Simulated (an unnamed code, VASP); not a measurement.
# BAs: VASP beside the unnamed code

The input POSCAR:

```
BAs
1.0
    0.0000000000      2.3885000000      2.3885000000
    2.3885000000      0.0000000000      2.3885000000
    2.3885000000      2.3885000000      0.0000000000
B As
1 1
Direct
    0.0317258626      0.0317258626      0.0317258626
    0.7500000000      0.7500000000      0.7500000000
```

The input INCAR.step1:

```
SYSTEM = BAs
PREC = Accurate
ENCUT = 550
ISMEAR = 0
SIGMA = 0.05
LREAL = .FALSE.
LASPH = .TRUE.
NELM = 120
NBANDS = 11
GGA = PE
ALGO = Normal
EDIFF = 1E-5
LWAVE = .TRUE.
LCHARG = .FALSE.
GGA_COMPAT = .FALSE.
```

File INCAR.step2:

```
SYSTEM = BAs
PREC = Accurate
ENCUT = 550
EDIFF = 1E-6
ISMEAR = 0
SIGMA = 0.05
LREAL = .FALSE.
LASPH = .TRUE.
NELM = 120
ALGO = Normal
ISIF = 2
LWAVE = .FALSE.
LCHARG = .FALSE.
METAGGA = R2SCAN
LMIXTAU = .TRUE.
NBANDS = 11
ISTART = 1
GGA_COMPAT = .FALSE.
```

File KPOINTS:

```
regular mesh
0
G
  10 10 10
  0 0 0
```

Input for the unnamed code:

```yaml
crystal:
  lattice:
    - [0.0, 2.3885, 2.3885]
    - [2.3885, 0.0, 2.3885]
    - [2.3885, 2.3885, 0.0]
  atoms:
    - { symbol: B, position: [0.0317258626, 0.0317258626, 0.0317258626] }
    - { symbol: As, position: [0.75, 0.75, 0.75] }
basis:
  ecutwfc: 500
kpoints:
  mp_grid: { grid: [10, 10, 10] }
hamiltonian:
  xc: r2scan
scf:
  occupations: { method: gaussian, width: 0.05 }
output:
  forces: true
  stress: true
  eigenvalues: true
  write_density: true
  write_potential: true
  elf: true
  volumetric_format: npy
```

Change from the starting cell: all B atoms moved +0.263 Å, as atom 1 along Cartesian [1 1 1].

Alike in both runs: task single point; functional r2SCAN; k mesh 10 × 10 × 10; occupations gaussian, width 0.05 eV; no spin polarisation.

```csv
,VASP,unnamed code
version,VASP 6.6.1,unnamed code
potentials or method,"VASP PAW PBE potentials, release 64 (B, As), cutoff 550 eV","scalar-relativistic, plane waves, PAW"
valence electrons in the cell,8,18
```

|  | VASP | unnamed code | unnamed code less VASP |
| --- | --- | --- | --- |
| gap on the k mesh at the Fermi level (eV) | none | none | - |
| pressure (GPa) | 3.9 | 3.5 | -0.32 |
| traceless stress, the component that is largest in VASP (GPa) | -3.04 | -2.92 | +0.113 |
| rms of the force components (eV/Å) | 1.475 | 1.470 | -0.0053 |

VASP's potentials were made for PBE, not for r2SCAN. Atom by atom the forces differ by 0.005 eV/Å (rms over components). A gap of «none» marks a metal or a gap that the smearing closes. VASP's potentials hold 8 valence electrons a cell and the unnamed code's 18, so a difference there can come from the potentials and not from the codes.

Cost of the runs:

- unnamed code: 11 s of wall time on 1 thread of an Intel Xeon Platinum 8488C (Sapphire Rapids), started by `dft run input.yaml --threads 1 --pin off --max-ram 2560MiB --backend cpu --events-out ev --progress --plain --runs-dir out`.

Each time is that of a single run on a shared host, so it is rough. A time includes anything else that the run computed. The unnamed code was a development build. These times show the scale of the cost.
